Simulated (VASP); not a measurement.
Set up this calculation in VASP 6.6.1, as the native input.

```yaml
Task: single point
Functional: PBE
Potentials_or_basis: VASP PAW PBE potentials, release 64 (In_d, Ga_d, O)
Cutoff: 600 eV
k_mesh: 4 × 4 × 1
Occupations: gaussian, width 0.15 eV
Spin: no spin polarisation
Dipole_correction: no
Further_INCAR_settings: ALGO = Normal; EDIFF = 1e-06; NBANDS = 44
```

The structure of InGa3O3 lies in POSCAR:

```
InGa3O3
1.0
    3.0635262641      0.0000000000      0.0000000000
   -1.5317631321      2.6530915699      0.0000000000
    0.0000000000      0.0000000000     14.3357285475
In Ga O
1 3 3
Direct
    0.3333333333      0.6666666667      0.8000130086
    0.3333333333      0.6666666667      0.2905328303
    0.0000000000      0.0000000000      0.5831246724
    0.6666666667      0.3333333333      0.0764165425
    0.0000000000      0.0000000000      0.3373832811
    0.3333333333      0.6666666667      0.1624605074
    0.0000000000      0.0000000000      0.0200691576
```

These files were run (other wordings do the same):

INCAR

```
  PREC = Accurate
  ENCUT = 600
  EDIFF = 1E-6
  ISMEAR = 0
  SIGMA = 0.15
  LREAL = F
  LASPH = T
  NELM = 120
  ALGO = Normal
  ISIF = 2
  LWAVE = F
  LCHARG = F
  GGA = PE
  NBANDS = 44
  GGA_COMPAT = F
```

KPOINTS

```
regular mesh
0
Gamma
  4 4 1
```

Potentials or basis: VASP PAW PBE potentials, release 64 (In_d, Ga_d, O).

The run is started by

```bash
$ cat potpaw_PBE.64/In_d/POTCAR potpaw_PBE.64/Ga_d/POTCAR potpaw_PBE.64/O/POTCAR > POTCAR
$ mpirun -np 1 vasp_std > vasp.out
```

It gave:

```json
{
 "Pressure": "0.3 GPa",
 "Largest force": "0.070 eV/Å",
 "Band gap on the k mesh": "zero (bands 35 and 36 overlap by 2.02 eV)"
}
```

Caveat: the k points lie up to 0.59 Å⁻¹ apart, too coarse for converged energies and pressures of a metal; spin-orbit coupling is left out, which moves the levels of the heavy elements.

Wall time 28 s on 1 thread of Intel Xeon 8481C, with other jobs on the host, peak memory 0.25 GiB.
